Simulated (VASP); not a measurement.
Set up this calculation in VASP 6.6.1, as the native input.

```yaml
Task: relaxation of cell and atoms
Functional: PBE
Potentials_or_basis: VASP PAW PBE potentials, release 64 (Be, Te)
Cutoff: 600 eV
k_mesh: 4 × 4 × 4
Occupations: methfessel-paxton, width 0.02 eV
Spin: no spin polarisation
Dipole_correction: no
Further_INCAR_settings: ALGO = Normal; EDIFF = 1e-07; IBRION = 2; EDIFFG = -0.01; NSW = 80; ISIF = 3
```

The structure of BeTe lies in POSCAR:

```
BeTe
1.0
    5.5400000000      0.0000000000      0.0000000000
    0.0000000000      5.5400000000      0.0000000000
    0.0000000000      0.0000000000      5.5400000000
Be Te
4 4
Direct
    0.0000000000      0.0000000000      0.0000000000
    0.0000000000      0.5000000000      0.5000000000
    0.5000000000      0.0000000000      0.5000000000
    0.5000000000      0.5000000000      0.0000000000
    0.2500000000      0.2500000000      0.2500000000
    0.2500000000      0.7500000000      0.7500000000
    0.7500000000      0.2500000000      0.7500000000
    0.7500000000      0.7500000000      0.2500000000
```

One way to write it, as run:

INCAR

```
SYSTEM = BeTe
ALGO = Normal
EDIFF = 1E-7
EDIFFG = -0.01
ENCUT = 600
GGA = PE
GGA_COMPAT = .FALSE.
IBRION = 2
ISIF = 3
ISMEAR = 1
LASPH = .TRUE.
LCHARG = .FALSE.
LREAL = .FALSE.
LWAVE = .FALSE.
NELM = 120
NELMIN = 4
NSW = 80
PREC = Accurate
SIGMA = 0.02
```

KPOINTS

```
k-points
0
G
  4 4 4
  0 0 0
```

Potentials or basis: VASP PAW PBE potentials, release 64 (Be, Te).

Run with:

```sh
$ cat potpaw_PBE.64/Be/POTCAR potpaw_PBE.64/Te/POTCAR > POTCAR
$ mpirun -np 1 vasp_std > vasp.out
```

Results of the run:

```yaml
Relaxed_volume: 22.76 Å³/atom
Relaxed_cell: a = 5.668 Å, b = 5.668 Å, c = 5.668 Å, α = 90.00°, β = 90.00°, γ = 90.00°
Space_group_after_relaxing_to_0.1_Å: F-43m (No. 216)
Energy_gained_by_relaxing: 19.8 meV/atom
Ionic_steps: 3
Pressure_after_relaxing: 0.0 GPa
Band_gap_on_the_k_mesh: 2.02 eV
```

Caveat: spin-orbit coupling is left out, which moves the levels of the heavy elements.

Wall time 97 s on 1 thread of Intel(R) Xeon(R) Platinum 8488C (Sapphire Rapids), with other jobs on the host, peak memory 0.35 GiB.
